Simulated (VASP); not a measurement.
A run of VASP 6.6.1 is set up as follows.

File INCAR:

```
PREC = Accurate ; ENCUT = 520
EDIFF = 1E-6 ; ISMEAR = 0
SIGMA = 0.1 ; LREAL = Auto
LASPH = T ; NELM = 60
ALGO = Fast ; ISIF = 2
LWAVE = F ; LCHARG = F
GGA = PS ; NBANDS = 82
KPAR = 4
```

Contents of KPOINTS:

```
regular mesh
0
Gamma
  7 7 6
```

File POSCAR:

```
Ga8N7
1.0
   -3.1856860000     -0.0094070000     -5.1562850000
   -3.1855670000      0.0079290000      5.1562120000
    3.1869060000      5.5050100000      0.0092510000
Ga N
8 7
Direct
    0.1682738000      0.1665092673      0.3358733795
    0.6570356319      0.6727295080      0.3307915427
    0.1673714677      0.1658904233      0.8339238186
    0.6668574805      0.6653101401      0.8339932359
    0.0913899029      0.5859430902      0.1713196361
    0.5839288395      0.0783245714      0.1708686651
    0.0819576554      0.5838161243      0.6670783175
    0.5810212623      0.0752313635      0.6577392007
    0.9794493838      0.3543926677      0.3352307098
    0.4777598802      0.8544497841      0.8336826982
    0.9780924600      0.3548775475      0.8339825963
    0.8969673452      0.7723510125      0.1693999899
    0.3958221326      0.2712393469      0.1693452792
    0.8909325779      0.7723941115      0.6647166626
    0.3967023536      0.2705368086      0.6685062257
```

Potentials or basis: VASP PAW PBE potentials, release 64 (Ga_d, N).

Run with:

```sh
$ cat potpaw_PBE.64/Ga_d/POTCAR potpaw_PBE.64/N/POTCAR > POTCAR
$ mpirun -np 4 vasp_std > vasp.out
```

Problem. What does it give for the pressure?

Solution. -0.5 GPa.

Problem. What does it give for the largest force?

Solution. 0.133 eV/Å.

Problem. Predict the band gap on the k mesh.

Solution. Zero (an odd number of electrons rules out a gap without spin polarisation).

Stress tensor (GPa, compression positive):
```
-0.51 -0.01 -0.01
-0.01 -0.62 -0.08
-0.01 -0.08 -0.24
```

Caveat: the cell differs from its parent crystal (atoms taken out); the PAW data sets were made with another functional, which shifts forces and pressure a little; an odd number of electrons without spin polarisation forces a metal; a magnetic or distorted state may lie lower.

The PBEsol single point behind this (15 atoms in its input) took 44 min (wall time) on 4 MPI ranks of virtual AMD Turin. The host was shared with other jobs, which can slow a run.
